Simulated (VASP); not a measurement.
Write the native input for VASP 6.6.1 that does the following.

```yaml
Task: single point
Functional: r2SCAN
Potentials_or_basis: VASP PAW PBE potentials, release 64 (Ge_d)
Cutoff: 520 eV
k_mesh: 9 × 9 × 1
Occupations: fermi-dirac, width 0.02 eV
Spin: no spin polarisation
Dipole_correction: yes
Further_INCAR_settings: ALGO = Normal; EDIFF = 1e-07; NBANDS = 36
```

The system is Ge, a slab with vacuum.

```
Ge
1.0
     4.01228    0.00000    0.00000
    -2.00614    3.47474    0.00000
     0.00000    0.00000   20.09500
Ge
4
Direct
  0.16667 0.33333 0.39811
  0.50000 0.00000 0.43887
  0.50000 0.00000 0.56113
  0.83333 0.66667 0.60189
```

The input as run:

POSCAR

```
Ge
1.0
    4.0122815186      0.0000000000      0.0000000000
   -2.0061407593      3.4747377222      0.0000000000
    0.0000000000      0.0000000000     20.0950000000
Ge
4
Direct
    0.1666666665      0.3333333335      0.3981085424
    0.5000000005      0.9999999995      0.4388651257
    0.5000000005      0.9999999995      0.5611348747
    0.8333333335      0.6666666665      0.6018914576
```

INCAR.step1

```
SYSTEM = Ge
PREC = Accurate
ENCUT = 520
ISMEAR = -1
SIGMA = 0.02
LREAL = .False.
LASPH = .True.
NELM = 100
LDIPOL = .True.
IDIPOL = 3
DIPOL = 0.5 0.5 0.500
NBANDS = 36
GGA = PE
ALGO = Normal
EDIFF = 1E-4
LWAVE = .True.
LCHARG = .False.
```

INCAR.step2

```
SYSTEM = Ge
PREC = Accurate
ENCUT = 520
EDIFF = 1E-7
ISMEAR = -1
SIGMA = 0.02
LREAL = .False.
LASPH = .True.
NELM = 100
ALGO = Normal
ISIF = 2
LWAVE = .False.
LCHARG = .True.
LDIPOL = .True.
IDIPOL = 3
DIPOL = 0.5 0.5 0.500
METAGGA = R2SCAN
LMIXTAU = .True.
LELF = .True.
LVHAR = .True.
LVACPOTAV = .True.
NBANDS = 36
ISTART = 1
```

KPOINTS

```
Automatic mesh
0
Gamma
  9 9 1
  0 0 0
```

Potentials or basis: VASP PAW PBE potentials, release 64 (Ge_d).

Command:

```sh
$ cat potpaw_PBE.64/Ge_d/POTCAR > POTCAR
$ cp INCAR.step1 INCAR
$ mpirun -np 1 vasp_std > vasp.out
$ cp INCAR.step2 INCAR
$ mpirun -np 1 vasp_std > vasp.out
```

Results of the run:

```yaml
Largest_force: 0.928 eV/Å
Band_gap_on_the_k_mesh: zero (bands 28 and 29 overlap by 0.25 eV)
```

Caveat: the PAW data sets were made with another functional, which shifts forces and pressure a little.

Run time: 21 min on 1 thread of Intel(R) Xeon(R) Platinum 8259CL CPU @ 2.50GHz (Skylake/Cascade Lake), with other jobs on the host, peak memory 0.43 GiB.
